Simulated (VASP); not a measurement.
# WSeS (g.b) in VASP: single point with PBEsol+D4

Aim: the single point of WSeS (g.b) with PBEsol+D4.

Program: VASP 6.6.1. These are calculated values, not measurements. Logs are shortened: lines on timing, memory, paths and dates and some standing lists are left out, and cuts for length are marked.

**1. The cell of the first run**

The cell holds a slab with vacuum, 3 atoms: a = 3.157 Å, b = 3.157 Å, c = 24.520 Å, α = 90.00°, β = 90.00°, γ = 120.00°.

**2. Single point, PBEsol+D4**

File INCAR:

```
  PREC = Accurate
  ENCUT = 400
  EDIFF = 1E-6
  ISMEAR = 0
  SIGMA = 0.04
  LREAL = False
  LASPH = True
  NELM = 120
  ALGO = Normal
  ISIF = 2
  LWAVE = False
  LCHARG = False
  LDIPOL = True
  IDIPOL = 3
  DIPOL = 0.5 0.5 0.621
  GGA = PS
  IVDW = 13
  NBANDS = 20
  GGA_COMPAT = False
  NELMDL = -8
```

File KPOINTS:

```
regular mesh
0
Gamma
  12 12 1
```

File POSCAR:

```
WSeS
1.0
    3.1573227680      0.0000000000      0.0000000000
   -1.5786613840      2.7343217251      0.0000000000
    0.0000000000      0.0000000000     24.5200000000
S W Se
1 1 1
Direct
    0.0000000000      0.0000000000      0.5559066663
    0.3333333333      0.6666666667      0.6189889438
    0.0000000000      0.0000000000      0.6892878697
```

Potentials or basis: VASP PAW PBE potentials, release 64 (S, W_sv, Se).

The run is started by

```sh
> cat potpaw_PBE.64/S/POTCAR potpaw_PBE.64/W_sv/POTCAR potpaw_PBE.64/Se/POTCAR > POTCAR
> mpirun -np 1 vasp_std > vasp.out
```

OUTCAR:

```text
PREC = Accurate
   ENCUT = 400
   EDIFF = 1E-6
   ISMEAR = 0
   LREAL = False
   LASPH = True
   NELM = 120
   ISIF = 2
   GGA = PS
   IVDW = 13
   NELMDL = -8

 ion  position               nearest neighbor table
   1  0.000  0.000  0.556-   2 2.39   2 2.39   2 2.39
   2  0.333  0.667  0.619-   1 2.39   1 2.39   1 2.39   3 2.51   3 2.51   3 2.51
   3  0.000  0.000  0.689-   2 2.51   2 2.51   2 2.51

  LATTYP: Found a hexagonal cell.
 ALAT       =     3.1573227680
 C/A-ratio  =     7.7660732848

  Lattice vectors:

 A1 = (   3.1573227680,   0.0000000000,   0.0000000000)
 A2 = (  -1.5786613840,   2.7343217251,   0.0000000000)
 A3 = (   0.0000000000,   0.0000000000,  24.5200000000)

Analysis of symmetry for initial positions (statically):
=====================================================================
 Subroutine PRICEL returns:
 Original cell was already a primitive cell.

 Routine SETGRP: Setting up the symmetry group for a
 hexagonal supercell.

 Subroutine GETGRP returns: Found  6 space group operations
 (whereof  6 operations were pure point group operations)
 out of a pool of 24 trial point group operations.

The static configuration has the point symmetry C_3v.

Analysis of symmetry for dynamics (positions and initial velocities):
=====================================================================
 Subroutine PRICEL returns:
 Original cell was already a primitive cell.

 Routine SETGRP: Setting up the symmetry group for a
 hexagonal supercell.

 Subroutine GETGRP returns: Found  6 space group operations
 (whereof  6 operations were pure point group operations)
 out of a pool of 24 trial point group operations.

The dynamic configuration has the point symmetry C_3v.

 Subroutine INISYM returns: Found  6 space group operations
 (whereof  6 operations are pure point group operations),
 and found     1 'primitive' translations

----------------------------------------------------------------------------------------

                                     Primitive cell

  volume of cell :     211.6845

  direct lattice vectors                    reciprocal lattice vectors
     3.157322768  0.000000000  0.000000000     0.316724033  0.182860706  0.000000000
    -1.578661384  2.734321725  0.000000000     0.000000000  0.365721411  0.000000000
     0.000000000  0.000000000 24.520000000     0.000000000  0.000000000  0.040783034

  length of vectors
     3.157322768  3.157322768 24.520000000     0.365721411  0.365721411  0.040783034

  position of ions in fractional coordinates (direct lattice)
     0.000000000  0.000000000  0.555906666
     0.333333333  0.666666667  0.618988944
     0.000000000  0.000000000  0.689287870

  ion indices of the primitive-cell ions
   primitive index   ion index
                 1           1
                 2           2
                 3           3

----------------------------------------------------------------------------------------

 KPOINTS: regular mesh

Automatic generation of k-mesh.
 Grid dimensions read from file:
 generate k-points for:   12   12    1

 Generating k-lattice:

  Cartesian coordinates                     Fractional coordinates (reciprocal lattice)
     0.026393669  0.015238392  0.000000000     0.083333333  0.000000000  0.000000000
     0.000000000  0.030476784  0.000000000     0.000000000  0.083333333  0.000000000
     0.000000000  0.000000000  0.040783034     0.000000000  0.000000000  1.000000000

  Length of vectors
     0.030476784  0.030476784  0.040783034

  Shift w.r.t. Gamma in fractional coordinates (k-lattice)
     0.000000000  0.000000000  0.000000000

 Subroutine IBZKPT returns following result:
 ===========================================

 Found     19 irreducible k-points:

 Following reciprocal coordinates:
            Coordinates               Weight
  0.000000  0.000000  0.000000      1.000000
  0.083333  0.000000  0.000000      6.000000
  0.166667  0.000000  0.000000      6.000000
  0.250000  0.000000  0.000000      6.000000
  0.333333  0.000000  0.000000      6.000000
  0.416667  0.000000  0.000000      6.000000
[... 11 lines left out ...]
  0.333333  0.250000  0.000000     12.000000
  0.333333  0.333333  0.000000      2.000000
   k-points           NKPTS =     19   k-points in BZ     NKDIM =     19   number of bands    NBANDS=     20
   number of dos      NEDOS =    301   number of ions     NIONS =      3
   total plane-waves  NPLWV =  92160
   dimension x,y,z NGX =    24 NGY =   24 NGZ =  160
   dimension x,y,z NGXF=    48 NGYF=   48 NGZF=  320
   ions per type =               1   1   1
   NGX,Y,Z   is equivalent  to a cutoff of  12.64, 12.64, 10.85 a.u.
   NGXF,Y,Z  is equivalent  to a cutoff of  25.27, 25.27, 21.70 a.u.
 SYSTEM =  unknown system
   PREC   = accura    normal or accurate (medium, high low for compatibility)
   ISTART =      0    job   : 0-new  1-cont  2-samecut
   ICHARG =      2    charge: 1-file 2-atom 10-const
   ISPIN  =      1    spin polarized calculation?
   LNONCOLLINEAR =      F non collinear calculations
   LSORBIT =      F    spin-orbit coupling
   LASPH  =      T    aspherical Exc in radial PAW
   ENCUT  =  400.0 eV  29.40 Ry    5.42 a.u.   5.15  5.15 39.99*2*pi/ulx,y,z
   NELM   =    120;   NELMIN=  2; NELMDL= -8     # of ELM steps
   EDIFF  = 0.1E-05   stopping-criterion for ELM
   LREAL  =      F    real-space projection
   EDIFFG = 0.1E-04   stopping-criterion for IOM
   NSW    =      0    number of steps for IOM
   IBRION =     -1    ionic relax: 0-MD 1-quasi-New 2-CG
   NFREE  =      0    steps in history (QN), initial steepest desc. (CG)
   ISIF   =      2    stress and relaxation
   ISYM   =      2    0-nonsym 1-usesym 2-fastsym
   POTIM  = 0.5000    time-step for ionic-motion
   TEBEG  =    0.0;   TEEND  =   0.0 temperature during run
   PSTRESS=    0.0 pullay stress
   NELECT =      26.0000    total number of electrons
   NUPDOWN=      -1.0000    fix difference up-down
   EMIN   =  10.00;   EMAX   =-10.00  energy-range for DOS
   EFERMI =   0.00;   METHOD = LEGACY
   ISMEAR =     0;   SIGMA  =   0.04  broadening in eV -4-tet -1-fermi 0-gaus
   EFERMI_NEDOS =   21; number of points for ismear=-14 and -15
   IALGO  =     38    algorithm
   IMIX   =      4    mixing-type and parameters
     AMIX     =   0.40;   BMIX     =  1.00
     AMIX_MAG =   1.60;   BMIX_MAG =  1.00
  volume/ion in A,a.u.               =      70.56       476.17
  Fermi-wavevector in a.u.,A,eV,Ry     =   0.813772  1.537807  9.010124  0.662225
  Thomas-Fermi vector in A             =   1.923558
   LORBIT       =      0    0 simple, 1 ext, 2 COOP (PROOUT), +10 PAW based schemes
   GGA     = PS    functional components
   LHFCALC =     F    Hartree Fock is set to
   AEXX    =    0.0000 exact exchange contribution
   IVDW    =    13    specifies the selected vdW correction
   LEPSILON=     F    determine dielectric tensor
   LRPA    =     F    only Hartree local field effects (RPA)
 non-spin polarized calculation
 Gauss-broadening in eV      SIGMA  =   0.04
  energy-cutoff  :      400.00
  volume of cell :      211.68
 maximum number of plane-waves:      3870
 NGX is ok and might be reduce to    24
   NGX = 11   NGY = 11   NGZ = 79

 dipolmoment           0.000000      0.000000      0.000017 electrons x Angstroem

 number of electron      25.9999999 magnetization

 dipolmoment           0.000000      0.000000     -0.033096 electrons x Angstroem

 Free energy of the ion-electron system (eV)
  ---------------------------------------------------
  ext. energy  EPLUGINS =         0.00000000
  ---------------------------------------------------
  free energy    TOTEN  =       -24.18721247 eV

  energy without entropy =      -24.18721247  energy(sigma->0) =      -24.18721247

 E-fermi :  -1.9459     XC(G=0):  -3.3063

 val. band max:       -2.2709720512   @ k =   0.3333   0.3333   0.0000
 cond. band min:      -0.5164766827   @ k =   0.1667   0.1667   0.0000
 fundamental gap:      1.7544953685
 Fermi energy:        -1.9458731113

 k-point     1 :       0.0000    0.0000    0.0000
  band No.  band energies     occupation
      1     -76.0975      2.00000
      2     -40.4123      2.00000
      3     -40.1795      2.00000
      4     -40.1795      2.00000
      5     -17.3597      2.00000
      6     -15.7873      2.00000
[... 12 lines left out ...]
     19       3.0494      0.00000
     20       3.1435      0.00000

 k-point     2 :       0.0833    0.0000    0.0000
  band No.  band energies     occupation
      1     -76.0962      2.00000
      2     -40.4077      2.00000
      3     -40.2046      2.00000
      4     -40.1853      2.00000
      5     -17.2384      2.00000
      6     -15.7306      2.00000
[... 12 lines left out ...]
     19       3.2713      0.00000
     20       3.3020      0.00000

 k-point     3 :       0.1667    0.0000    0.0000
  band No.  band energies     occupation
      1     -76.0927      2.00000
      2     -40.3950      2.00000
      3     -40.2724      2.00000
      4     -40.2011      2.00000
      5     -16.8906      2.00000
      6     -15.5688      2.00000
[... 12 lines left out ...]
     19       3.6924      0.00000
     20       3.7468      0.00000

 k-point     4 :       0.2500    0.0000    0.0000
  band No.  band energies     occupation
      1     -76.0879      2.00000
      2     -40.3776      2.00000
      3     -40.3638      2.00000
      4     -40.2226      2.00000
      5     -16.3650      2.00000
      6     -15.3289      2.00000
[... 314 lines left out ...]
 k-point    18 :       0.3333    0.2500    0.0000
  band No.  band energies     occupation
      1     -76.0767      2.00000
      2     -40.4799      2.00000
      3     -40.3712      2.00000
      4     -40.3361      2.00000
      5     -14.7545      2.00000
      6     -14.5799      2.00000
[... 12 lines left out ...]
     19       5.3732      0.00000
     20       6.6457      0.00000

 k-point    19 :       0.3333    0.3333    0.0000
  band No.  band energies     occupation
      1     -76.0761      2.00000
      2     -40.4505      2.00000
      3     -40.4158      2.00000
      4     -40.3338      2.00000
      5     -14.6553      2.00000
      6     -14.5124      2.00000
[... 12 lines left out ...]
     19       4.7896      0.00000
     20       6.9158      0.00000

------------------------ aborting loop because EDIFF is reached ----------------------------------------

 vacuum level on the upper side and lower side of the slab       (xc-potential included)        -0.349         0.329

  DFT-D4 for vdW energy calculation

  Edisp (eV):   -0.56614

  FORCE on cell =-STRESS in cart. coord.  units (eV):
  Direction    XX          YY          ZZ          XY          YZ          ZX
  --------------------------------------------------------------------------------------
  -------------------------------------------------------------------------------------
  Total       1.09528     1.09528     0.20232     0.00000     0.00000     0.00000
  in kB       8.28982     8.28982     1.53132     0.00000     0.00000     0.00000
  external pressure =        6.04 kB  Pullay stress =        0.00 kB

 VOLUME and BASIS-vectors are now :
 -----------------------------------------------------------------------------
  energy-cutoff  :      400.00
  volume of cell :      211.68
      direct lattice vectors                 reciprocal lattice vectors
     3.157322768  0.000000000  0.000000000     0.316724033  0.182860706  0.000000000
    -1.578661384  2.734321725  0.000000000     0.000000000  0.365721411  0.000000000
     0.000000000  0.000000000 24.520000000     0.000000000  0.000000000  0.040783034

 POSITION                                       TOTAL-FORCE (eV/Angst)
 -----------------------------------------------------------------------------------
      0.00000      0.00000     13.63083        -0.000000      0.000000     -0.077434
     -0.00000      1.82288     15.17761         0.000000     -0.000000      0.018137
      0.00000      0.00000     16.90134        -0.000000      0.000000      0.059297
 -----------------------------------------------------------------------------------
    total drift:                                0.000000     -0.000000     -0.000037

  FREE ENERGIE OF THE ION-ELECTRON SYSTEM (eV)
  ---------------------------------------------------
  free  energy   TOTEN  =       -24.7533509961 eV

  energy  without entropy=      -24.7533509961  energy(sigma->0) =      -24.75335100

 vacuum level on the upper side and lower side of the slab         2.706         3.410
```

Wall time 52 s (1 thread of Intel Xeon 6975P-C (Granite Rapids), shared host); peak memory 0.31 GiB.

Results:

```yaml
Free_energy: -24.7534 eV
Largest_force: 0.077 eV/Å
Band_gap_on_the_k_mesh: 1.75 eV, indirect (least direct gap 2.06 eV)
Dispersion_energy_per_atom: -0.189 eV
```

Forces on the atoms (eV/Å):
```
S    0.000  0.000 -0.077
W    0.000  0.000  0.018
Se   0.000  0.000  0.059
```

Caveat: the PAW data sets were made with another functional, which shifts forces and pressure a little; spin-orbit coupling is left out, which moves the levels of the heavy elements.
